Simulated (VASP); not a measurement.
The system is CuH2.

```
CELL_PARAMETERS angstrom
4.34142 0.00000 0.00000
0.00000 4.34142 0.00000
0.00000 0.00000 3.14128
ATOMIC_POSITIONS crystal
Cu 0.00000 0.00000 0.97740
Cu 0.50000 0.50000 0.97740
H 0.30270 0.80270 0.04774
H 0.69730 0.19730 0.04774
H 0.19730 0.30270 0.04774
H 0.80270 0.69730 0.04774
```

The cell was generated, and may not be a known phase.

```yaml
Program: VASP 6.6.1
Task: relaxation of cell and atoms
Functional: PBE
Potentials_or_basis: VASP PAW PBE potentials, release 64 (Cu, H)
Cutoff: 600 eV
k_mesh: 4 × 4 × 6
Occupations: gaussian, width 0.1 eV
Spin: no spin polarisation
```

At the start: pressure 1.4 GPa; volume 9.87 Å³/atom.

Where does the relaxation end?

Over 12 steps the energy falls by 27.3 meV/atom and the volume is 9.51 Å³/atom (-3.7 %); space group P4bm (No. 100, to 0.1 Å) before, P4/mbm (No. 127, to 0.1 Å).

Step by step:
```csv
step,energy change (eV),largest force (eV/Å),pressure (GPa),volume (Å³)
1,0.0000,0.1846,1.39,59.21
2,-0.0335,0.2181,0.08,59.93
3,-0.0527,0.2454,-2.24,61.09
4,-0.0796,0.1908,-2.02,60.42
5,-0.1332,0.1086,-1.61,58.39
6,-0.1038,0.0882,-1.03,54.19
7,-0.1461,0.0901,-1.40,56.93
8,-0.1519,0.0350,1.02,55.60
9,-0.1540,0.0542,0.16,56.05
10,-0.1552,0.0519,0.07,56.15
11,-0.1586,0.0465,0.09,56.44
12,-0.1638,0.0378,-0.07,57.04
```

Final structure:
```yaml
crystal:
  lattice:
    - [4.48111, 0.00000, 0.00000]
    - [0.00000, 4.48111, 0.00000]
    - [0.00000, 0.00000, 2.84079]
  atoms:
    - { symbol: Cu, position: [0.00000, 0.00000, 0.02443] }
    - { symbol: Cu, position: [0.50000, 0.50000, 0.02443] }
    - { symbol: H, position: [0.28249, 0.78249, 0.02422] }
    - { symbol: H, position: [0.71751, 0.21751, 0.02422] }
    - { symbol: H, position: [0.21751, 0.28249, 0.02422] }
    - { symbol: H, position: [0.78249, 0.71751, 0.02422] }
```

Caveat: the k points lie up to 0.37 Å⁻¹ apart in the final cell, too coarse for converged energies and pressures of a metal.

Cost: the PBE cell relaxation behind this (6 atoms in its input) took 93 s of wall time on one MPI rank of Intel Xeon 6975P-C (Granite Rapids). The command was `mpirun -np 1 vasp_std > vasp.out`. The host was shared with other jobs, which can slow a run.
